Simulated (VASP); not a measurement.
Write the native input for VASP 6.6.1 that does the following.

```
Task                   : single point
Functional             : PBEsol
Potentials or basis    : VASP PAW PBE potentials, release 64 (Tc_pv)
Cutoff                 : 500 eV
k mesh                 : 5 × 5 × 5
Occupations            : gaussian, width 0.05 eV
Spin                   : no spin polarisation
Dipole correction      : no
Further INCAR settings : ALGO = Normal; EDIFF = 1e-06; NBANDS = 34
```

The structure of Tc lies in POSCAR:

```
Tc
1.0
    3.8359875564      0.0000000000      0.0000000000
    0.0000000000      3.8359875564      0.0000000000
    0.0000000000      0.0000000000      3.8359875564
Tc
4
Direct
    0.0000000000      0.0000000000      0.0000000000
    0.0000000000      0.5000000000      0.5000000000
    0.5000000000      0.0000000000      0.5000000000
    0.5000000000      0.5000000000      0.0000000000
```

This isn't the form of Tc at room conditions, which is hcp.

These files were run (other wordings do the same):

INCAR

```
  ALGO = Normal
  EDIFF = 1E-6
  ENCUT = 500
  GGA = PS
  GGA_COMPAT = False
  ISIF = 2
  ISMEAR = 0
  LASPH = True
  LCHARG = False
  LREAL = False
  LWAVE = False
  NBANDS = 34
  NELM = 120
  PREC = Accurate
  SIGMA = 0.05
```

KPOINTS

```
k-points
0
Gamma
  5 5 5
```

Potentials or basis: VASP PAW PBE potentials, release 64 (Tc_pv).

The run is started by

```sh
$ cat potpaw_PBE.64/Tc_pv/POTCAR > POTCAR
$ mpirun -np 1 vasp_std > vasp.out
```

Results of the run:

```
Pressure               : -0.8 GPa
Band gap on the k mesh : zero (bands 26 and 27 overlap by 3.76 eV)
```

Caveat: the PAW data sets were made with another functional, which shifts forces and pressure a little.

Wall time 22 s on 1 thread of Intel Xeon 8481C, with other jobs on the host, peak memory 0.15 GiB.
